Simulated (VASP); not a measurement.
# TiH5 (Pmmm) in VASP: relaxation of cell and atoms with PBE

Aim: the relaxation of cell and atoms of TiH5 with PBE.

Everything below comes from runs of VASP 6.6.1. Logs are shortened: lines on timing, memory, paths and dates and some standing lists are left out, and cuts for length are marked.

## (1) The cell of the first run

It takes space group Pmmm (No. 47, orthorhombic). Conventional cell: a = 2.765 Å, b = 3.912 Å, c = 4.962 Å, α = 90.00°, β = 90.00°, γ = 90.00°. Ti (site symmetry mmm) has 20 H at 2.40 to 3.05 Å and 2 Ti at 2.77 Å within 3.2 Å. H (site symmetry mm2) has 2 H at 0.96 to 1.17 Å within 1.3 Å. H (site symmetry mm2) has 2 H at 0.93 to 0.96 Å within 1.3 Å. Within 1.3 Å of H (site symmetry mmm) lie 2 H at 0.93 Å.

The cell was generated, and may not be a known phase.

## (2) Relaxation of cell and atoms, PBE

INCAR

```
SYSTEM = TiH5
PREC     = Accurate       ! precision mode
ENCUT    = 500            ! plane-wave cutoff, eV
EDIFF    = 1E-7           ! SCF threshold, eV
ISMEAR   = 0              ! smearing method
SIGMA    = 0.2            ! smearing width, eV
LREAL    = .False.        ! projectors in reciprocal space
LASPH    = .True.         ! aspherical terms in the spheres
NELM     = 120            ! most SCF steps
ALGO     = Normal         ! electronic algorithm
ISIF     = 3              ! what is computed and relaxed
LWAVE    = .False.        ! write WAVECAR
LCHARG   = .False.        ! write CHGCAR
GGA      = PE             ! functional
IBRION   = 2              ! ionic algorithm
NSW      = 36             ! ionic steps
EDIFFG   = -0.08          ! ionic threshold
GGA_COMPAT= .False.      
NELMIN   = 4
```

KPOINTS

```
Automatic mesh
0
Gamma
  6 4 3
  0 0 0
```

POSCAR

```
TiH5
1.0
    2.7654188000      0.0000000000      0.0000000000
    0.0000000000      3.9124704100      0.0000000000
    0.0000000000      0.0000000000      4.9615003400
Ti H
1 5
Direct
    0.0000000000      0.5000000000      0.5000000000
    0.5000000000      0.0000000000      0.1181074000
    0.5000000000      0.0000000000      0.8818926000
    0.5000000000      0.0000000000      0.6876375000
    0.5000000000      0.0000000000      0.3123625000
    0.5000000000      0.0000000000      0.5000000000
```

Potentials or basis: VASP PAW PBE potentials, release 64 (Ti_sv, H).

On the command line:

```sh
cat potpaw_PBE.64/Ti_sv/POTCAR potpaw_PBE.64/H/POTCAR > POTCAR
mpirun -np 1 vasp_std > vasp.out
```

OUTCAR:

```text
SYSTEM = TiH5
   PREC = Accurate
   ENCUT = 500
   EDIFF = 1E-7
   ISMEAR = 0
   LREAL = .False.
   LASPH = .True.
   NELM = 120
   ISIF = 3
   GGA = PE
   IBRION = 2
   NSW = 36
   EDIFFG = -0.08
   NELMIN = 4

 ion  position               nearest neighbor table
   1  0.000  0.500  0.500-
   2  0.500  0.000  0.118-
   3  0.500  0.000  0.882-
   4  0.500  0.000  0.688-
   5  0.500  0.000  0.312-
   6  0.500  0.000  0.500-

  LATTYP: Found a simple orthorhombic cell.
 ALAT       =     2.7654188000
 B/A-ratio  =     1.4147840501
 C/A-ratio  =     1.7941225900

  Lattice vectors:

 A1 = (   2.7654188000,   0.0000000000,   0.0000000000)
 A2 = (   0.0000000000,   3.9124704100,   0.0000000000)
 A3 = (   0.0000000000,   0.0000000000,   4.9615003400)

Analysis of symmetry for initial positions (statically):
=====================================================================
 Subroutine PRICEL returns:
 Original cell was already a primitive cell.

 Routine SETGRP: Setting up the symmetry group for a
 simple orthorhombic supercell.

 Subroutine GETGRP returns: Found  8 space group operations
 (whereof  8 operations were pure point group operations)
 out of a pool of  8 trial point group operations.

The static configuration has the point symmetry D_2h.

Analysis of symmetry for dynamics (positions and initial velocities):
=====================================================================
 Subroutine PRICEL returns:
 Original cell was already a primitive cell.

 Routine SETGRP: Setting up the symmetry group for a
 simple orthorhombic supercell.

 Subroutine GETGRP returns: Found  8 space group operations
 (whereof  8 operations were pure point group operations)
 out of a pool of  8 trial point group operations.

The dynamic configuration has the point symmetry D_2h.

 Subroutine INISYM returns: Found  8 space group operations
 (whereof  8 operations are pure point group operations),
 and found     1 'primitive' translations

----------------------------------------------------------------------------------------

                                     Primitive cell

  volume of cell :      53.6815

  direct lattice vectors                    reciprocal lattice vectors
     2.765418800  0.000000000  0.000000000     0.361608882  0.000000000  0.000000000
     0.000000000  3.912470410  0.000000000     0.000000000  0.255592987  0.000000000
     0.000000000  0.000000000  4.961500340     0.000000000  0.000000000  0.201551936
[... 97 lines left out ...]
   ISIF   =      3    stress and relaxation
   ISYM   =      2    0-nonsym 1-usesym 2-fastsym
   POTIM  = 0.5000    time-step for ionic-motion
   TEBEG  =    0.0;   TEEND  =   0.0 temperature during run
   PSTRESS=    0.0 pullay stress
   NELECT =      17.0000    total number of electrons
   NUPDOWN=      -1.0000    fix difference up-down
   EMIN   =  10.00;   EMAX   =-10.00  energy-range for DOS
   EFERMI =   0.00;   METHOD = LEGACY
   ISMEAR =     0;   SIGMA  =   0.20  broadening in eV -4-tet -1-fermi 0-gaus
   EFERMI_NEDOS =   21; number of points for ismear=-14 and -15
   IALGO  =     38    algorithm
   IMIX   =      4    mixing-type and parameters
     AMIX     =   0.40;   BMIX     =  1.00
     AMIX_MAG =   1.60;   BMIX_MAG =  1.00
  volume/ion in A,a.u.               =       8.95        60.38
  Fermi-wavevector in a.u.,A,eV,Ry     =   1.115877  2.108701 16.941708  1.245180
  Thomas-Fermi vector in A             =   2.252485
   LORBIT       =      0    0 simple, 1 ext, 2 COOP (PROOUT), +10 PAW based schemes
   GGA     = PE    functional components
   LHFCALC =     F    Hartree Fock is set to
   AEXX    =    0.0000 exact exchange contribution
   IVDW    =     0    specifies the selected vdW correction
   LEPSILON=     F    determine dielectric tensor
   LRPA    =     F    only Hartree local field effects (RPA)
 conjugate gradient relaxation of ions
 non-spin polarized calculation
 Gauss-broadening in eV      SIGMA  =   0.20
  energy-cutoff  :      500.00
  volume of cell :       53.68
 maximum number of plane-waves:      1378
   NGX = 11   NGY = 15   NGZ = 19

--------------------------------------- Ionic step        1  -------------------------------------------

 number of electron      17.0000003 magnetization

 Free energy of the ion-electron system (eV)
  ---------------------------------------------------
  ext. energy  EPLUGINS =         0.00000000
  ---------------------------------------------------
  free energy    TOTEN  =       -19.47082234 eV

  energy without entropy =      -19.42034745  energy(sigma->0) =      -19.44558490

------------------------ aborting loop because EDIFF is reached ----------------------------------------

  FORCE on cell =-STRESS in cart. coord.  units (eV):
  Direction    XX          YY          ZZ          XY          YZ          ZX
  --------------------------------------------------------------------------------------
  -------------------------------------------------------------------------------------
  Total       -3.3584148     -4.2347044      6.4664835     -0.0000000      0.0000000      0.0000000
  in kB     -100.2351208   -126.3888274    192.9984202     -0.0000000      0.0000000      0.0000000
  external PRESSURE =     -11.2085093 kB  Pullay stress =       0.0000000 kB
[... 101 lines left out ...]
  FREE ENERGIE OF THE ION-ELECTRON SYSTEM (eV)
  ---------------------------------------------------
  free  energy   TOTEN  =       -21.0098592650 eV

  energy  without entropy=      -20.9345619118  energy(sigma->0) =      -20.97221059

[... ionic steps 4 to 21 ...]

--------------------------------------- Ionic step       22  -------------------------------------------

 number of electron      16.9999972 magnetization

------------------------ aborting loop because EDIFF is reached ----------------------------------------
[... 75 lines left out ...]
--------------------------------------- Ionic step       24  -------------------------------------------

 number of electron      16.9999977 magnetization

 Free energy of the ion-electron system (eV)
  ---------------------------------------------------
  ext. energy  EPLUGINS =         0.00000000
  ---------------------------------------------------
  free energy    TOTEN  =       -22.94505385 eV

  energy without entropy =      -22.90001466  energy(sigma->0) =      -22.92253425

 E-fermi :   1.7087     XC(G=0):  -7.9880

 val. band max:        1.6965047125   @ k =   0.0000   0.2500   0.0000
 cond. band min:       1.7870778910   @ k =   0.5000   0.5000   0.3333
 fundamental gap:      0.0905731785
 Fermi energy:         1.7086780546

 k-point     1 :       0.0000    0.0000    0.0000
  band No.  band energies     occupation
      1     -55.1068      2.00000
      2     -31.6046      2.00000
      3     -31.0619      2.00000
      4     -30.8368      2.00000
      5      -7.5359      2.00000
      6      -5.7882      2.00000
      7      -5.6814      2.00000
      8       0.5348      2.00000
      9       1.3294      1.99268
     10       3.3162      0.00000
     11       3.8793      0.00000
     12       4.2116      0.00000
[... 376 lines left out ...]
  FREE ENERGIE OF THE ION-ELECTRON SYSTEM (eV)
  ---------------------------------------------------
  free  energy   TOTEN  =       -22.9450538467 eV

  energy  without entropy=      -22.9000146584  energy(sigma->0) =      -22.92253425

 reached required accuracy - stopping structural energy minimisation
```

OSZICAR:

```text
N       E                     dE             d eps       ncg     rms          rms(c)
DAV:   1     0.113867546398E+03    0.11387E+03   -0.85719E+03   576   0.131E+03
DAV:   2    -0.714905562144E+01   -0.12102E+03   -0.11762E+03   592   0.344E+02
DAV:   3    -0.219426183877E+02   -0.14794E+02   -0.14242E+02  1132   0.104E+02
DAV:   4    -0.229738269877E+02   -0.10312E+01   -0.99055E+00   720   0.235E+01
[... 296 lines left out ...]
DAV:   4    -0.229450447032E+02   -0.90805E-05   -0.97965E-05   796   0.649E-02    0.118E-02
DAV:   5    -0.229450485703E+02   -0.38671E-05   -0.39067E-06   660   0.198E-02    0.837E-03
DAV:   6    -0.229450536135E+02   -0.50432E-05   -0.10001E-05   828   0.197E-02    0.282E-03
DAV:   7    -0.229450537770E+02   -0.16343E-06   -0.65961E-07   628   0.761E-03    0.157E-03
DAV:   8    -0.229450538467E+02   -0.69715E-07   -0.74596E-08   348   0.334E-03
  24 F= -.22945054E+02 E0= -.22922534E+02  d E =-.118199E-02
```

It took 5.8 min on 1 thread of Intel Xeon (Emerald Rapids), shared host; peak memory 0.17 GiB.

What came out:

```
Free energy                           : -22.9451 eV
Relaxed volume                        : 9.50 Å³/atom
Relaxed cell                          : a = 2.669 Å, b = 2.760 Å, c = 7.738 Å, α = 90.00°, β = 90.00°, γ = 90.00°
Space group after relaxing (to 0.1 Å) : P4/mmm (No. 123)
Energy gained by relaxing             : 579.0 meV/atom
Ionic steps                           : 24
Pressure after relaxing               : -0.1 GPa
Largest force after relaxing          : 0.072 eV/Å
Band gap on the k mesh                : zero (an odd number of electrons rules out a gap without spin polarisation)
```

Forces on the atoms (eV/Å):
```
Ti   0.000  0.000  0.000
H    0.000  0.000 -0.072
H    0.000  0.000  0.072
H    0.000  0.000  0.047
H    0.000  0.000 -0.047
H    0.000  0.000  0.000
```

Stress tensor (GPa, compression positive):
```
 0.18  0.00  0.00
 0.00 -0.16  0.00
 0.00  0.00 -0.19
```

The path:
| step | energy change (eV) | largest force (eV/Å) | pressure (GPa) | volume (Å³) |
| --- | --- | --- | --- | --- |
| 1 | 0.0000 | 1.9065 | -1.12 | 53.68 |
| 2 | -0.8523 | 0.9881 | -3.77 | 53.08 |
| 3 | -1.5390 | 0.6343 | -4.22 | 51.64 |
| 4 | -1.6704 | 6.8048 | 5.85 | 47.25 |
| 5 | -1.8408 | 1.9829 | -2.19 | 50.36 |
| 6 | -1.9465 | 3.9393 | 0.81 | 48.90 |
| 7 | -2.4789 | 2.6234 | 1.42 | 48.62 |
| 8 | -2.8112 | 1.8506 | 4.66 | 48.02 |
| 9 | -2.4974 | 1.4542 | 19.19 | 46.03 |
| 10 | -2.8909 | 1.4001 | 7.77 | 47.62 |
| 11 | -3.0686 | 0.8062 | 6.39 | 49.02 |
| 12 | -3.1602 | 1.6242 | 5.19 | 52.46 |
| 13 | -3.1840 | 1.0153 | 5.20 | 51.40 |
| 14 | -3.2929 | 0.3773 | 0.73 | 54.05 |
| 15 | -3.3012 | 0.6655 | -0.94 | 55.21 |
| 16 | -3.3567 | 0.4362 | -1.43 | 56.57 |
| 17 | -3.4014 | 0.0852 | -1.98 | 58.72 |
| 18 | -3.4041 | 0.0858 | -2.07 | 59.32 |
| 19 | -3.4408 | 0.1225 | -1.77 | 58.68 |
| 20 | -3.4665 | 0.3125 | -1.22 | 57.74 |
| 21 | -3.4678 | 0.3632 | -1.04 | 57.49 |
| 22 | -3.4449 | 0.9388 | 2.21 | 56.27 |
| 23 | -3.4730 | 0.0861 | -0.08 | 57.11 |
| 24 | -3.4742 | 0.0717 | -0.06 | 57.01 |

Final structure:
```cif
data_structure
_symmetry_space_group_name_H-M 'P 1'
_symmetry_Int_Tables_number 1
_cell_length_a 2.6694
_cell_length_b 2.7601
_cell_length_c 7.7379
_cell_angle_alpha 90.000
_cell_angle_beta 90.000
_cell_angle_gamma 90.000
_cell_volume 57.01
loop_
_atom_site_label
_atom_site_type_symbol
_atom_site_fract_x
_atom_site_fract_y
_atom_site_fract_z
_atom_site_occupancy
Ti1 Ti 0.00000 0.50000 0.50000 1
H1 H 0.50000 0.00000 0.10642 1
H2 H 0.50000 0.00000 0.89358 1
H3 H 0.50000 0.00000 0.79468 1
H4 H 0.50000 0.00000 0.20532 1
H5 H 0.50000 0.00000 0.50000 1
```

Caveat: the k points lie up to 0.57 Å⁻¹ apart in the final cell, too coarse for converged energies and pressures of a metal; a cell axis changed by over 15 % at a fixed basis, so the end point is rough; an odd number of electrons without spin polarisation forces a metal; a magnetic or distorted state may lie lower; the relaxation stopped at a loose force limit of 0.08 eV/Å, so its end isn't a converged minimum.

The gap in the log of VASP goes by the Fermi energy; the results here count the filled bands.